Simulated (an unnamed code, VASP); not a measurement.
# Hf in VASP and in the unnamed code

Contents of INCAR:

```
SYSTEM = Hf
PREC     = Accurate       ! precision mode
ENCUT    = 520            ! plane-wave cutoff, eV
EDIFF    = 1E-6           ! SCF threshold, eV
ISMEAR   = -1             ! smearing method
SIGMA    = 0.1            ! smearing width, eV
LREAL    = .FALSE.        ! projectors in reciprocal space
LASPH    = .TRUE.         ! aspherical terms in the spheres
NELM     = 80             ! most SCF steps
ALGO     = Normal         ! electronic algorithm
ISIF     = 2              ! what is computed and relaxed
LWAVE    = .FALSE.        ! write WAVECAR
LCHARG   = .FALSE.        ! write CHGCAR
NBANDS   = 17             ! bands
```

File KPOINTS:

```
regular mesh
0
G
  13 13 7
  0 0 0
```

The input POSCAR:

```
Hf
1.0
   -1.6973181857      2.0685687738      1.5148053576
    2.0685687738     -1.6973181857      1.5148053576
    3.4036056649      3.4036056649     -0.8348592258
Hf
2
Direct
    0.0416835616      0.9583164384      0.0000000000
    0.7083164384      0.2916835616      0.5000000000
```

Input for the unnamed code:

```yaml
crystal:
  lattice:
    - [-1.6973181857, 2.0685687738, 1.5148053576]
    - [2.0685687738, -1.6973181857, 1.5148053576]
    - [3.4036056649, 3.4036056649, -0.8348592258]
  atoms:
    - { symbol: Hf, position: [0.0416835616, 0.9583164384, 0.0] }
    - { symbol: Hf, position: [0.7083164384, 0.2916835616, 0.5] }
hamiltonian:
  xc: lda
  pseudopotentials:
    kind: paw
    paw:
      Hf: "pseudopotentials/Hf.paw"
basis:
  ecutwfc: 420
  fft_grid_basis: typed
kpoints:
  mp_grid: { grid: [13, 13, 7], shift: [0, 0, 0] }
magnetization:
  spin_polarized: false
scf:
  occupations: { method: fermi_dirac, width: 0.1 }
  lower_state_search: "off"
output:
  stress: true
```

Alike in both runs: task single point; functional LDA; k mesh 13 × 13 × 7; occupations fermi-dirac, width 0.1 eV; no spin polarisation.

```csv
,VASP,unnamed code
version,VASP 6.6.1,unnamed code
potentials or method,"VASP PAW LDA potentials, release 64 (Hf_pv), cutoff 520 eV","plane waves (420 eV) with PAW, scalar-relativistic"
valence electrons in the cell,20,52
```

|  | VASP | unnamed code | unnamed code less VASP |
| --- | --- | --- | --- |
| pressure (GPa) | 5.4 | 5.3 | -0.12 |
| traceless stress, the component that is largest in VASP (GPa) | 0.21 | 0.23 | +0.014 |

LDA's correlation is that of Perdew and Zunger in VASP and of Perdew and Wang (1992) in the unnamed code. VASP's potentials hold 20 valence electrons a cell and the unnamed code's 52, so a difference there can come from the potentials and not from the codes.

Neither program's run includes spin-orbit coupling.
